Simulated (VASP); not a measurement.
Write the native input for VASP 6.6.1 that does the following.

```
Task                   : single point
Functional             : PBEsol
Potentials or basis    : VASP PAW PBE potentials, release 64 (Mg_sv, O)
Cutoff                 : 840 eV
k mesh                 : 12 × 12 × 12
Occupations            : gaussian, width 0.05 eV
Spin                   : no spin polarisation
Dipole correction      : no
Further INCAR settings : ALGO = Normal; EDIFF = 1e-06; NBANDS = 18
```

The structure of MgO2 lies in POSCAR:

```
MgO2
1.0
    1.6448800414      0.9496719347      3.4939788749
   -1.6448800414      0.9496719347      3.4939788749
    0.0000000000     -1.8993438694      3.4939788749
Mg O
1 2
Direct
    0.0000000000      0.0000000000      0.0000000000
    0.4287860000      0.4287860000      0.4287860000
    0.5712140000      0.5712140000      0.5712140000
```

This cell differs from its parent crystal: strain +0.025 along x and y, +0.000 along z.

One way to write it, as run:

INCAR

```
PREC = Accurate
ENCUT = 840
EDIFF = 1E-6
ISMEAR = 0
SIGMA = 0.05
LREAL = False
LASPH = True
NELM = 120
ALGO = Normal
ISIF = 2
LWAVE = False
LCHARG = True
GGA = PS
LELF = True
LVHAR = True
NBANDS = 18
GGA_COMPAT = False
```

KPOINTS

```
regular mesh
0
Gamma
  12 12 12
```

Potentials or basis: VASP PAW PBE potentials, release 64 (Mg_sv, O).

Launch:

```console
$ cat potpaw_PBE.64/Mg_sv/POTCAR potpaw_PBE.64/O/POTCAR > POTCAR
$ mpirun -np 1 vasp_std > vasp.out
```

It gave:

- Pressure: -8.7 GPa
- Largest force: 0.089 eV/Å
- Band gap on the k mesh: 2.26 eV

Caveat: the cell differs from its parent crystal (strain +0.025 along x and y, +0.000 along z); the cell stands under tension; the PAW data sets were made with another functional, which shifts forces and pressure a little.

It took 3.9 min on 1 thread of Intel(R) Xeon(R) Platinum 8259CL CPU @ 2.50GHz (Skylake/Cascade Lake), on a shared host, peak memory 0.37 GiB.
